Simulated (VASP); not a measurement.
A run of VASP 6.6.1:

INCAR

```
SYSTEM = Sn
ALGO = Normal ; EDIFF = 1E-7
ENCUT = 520 ; GGA = PE
ISIF = 2 ; ISMEAR = -1
LASPH = .True. ; LCHARG = .False.
LREAL = .False. ; LWAVE = .False.
NBANDS = 21 ; NELM = 60
PREC = Accurate ; SIGMA = 0.05
```

File KPOINTS:

```
k-points
0
Gamma
  9 9 9
  0 0 0
```

POSCAR

```
Sn
1.0
    0.0000000000      3.2942374582      3.2942374582
    3.2942374582      0.0000000000      3.2942374582
    3.2942374582      3.2942374582      0.0000000000
Sn
2
Direct
    0.0000000000      0.0000000000      0.0000000000
    0.2500000000      0.2500000000      0.2500000000
```

Potentials or basis: VASP PAW PBE potentials, release 64 (Sn_d).

Launch:

```console
$ cat potpaw_PBE.64/Sn_d/POTCAR > POTCAR
$ mpirun -np 1 vasp_std > vasp.out
```

Hardware: 1 thread of Intel(R) Xeon(R) 6975P-C (Granite Rapids), with other jobs on the host.

Q: How long does it take, and how much memory?

A: It took 26 s on 1 thread of Intel(R) Xeon(R) 6975P-C (Granite Rapids), on a shared host, peak memory 0.22 GiB. Counts: scf iterations 12, k points 35.
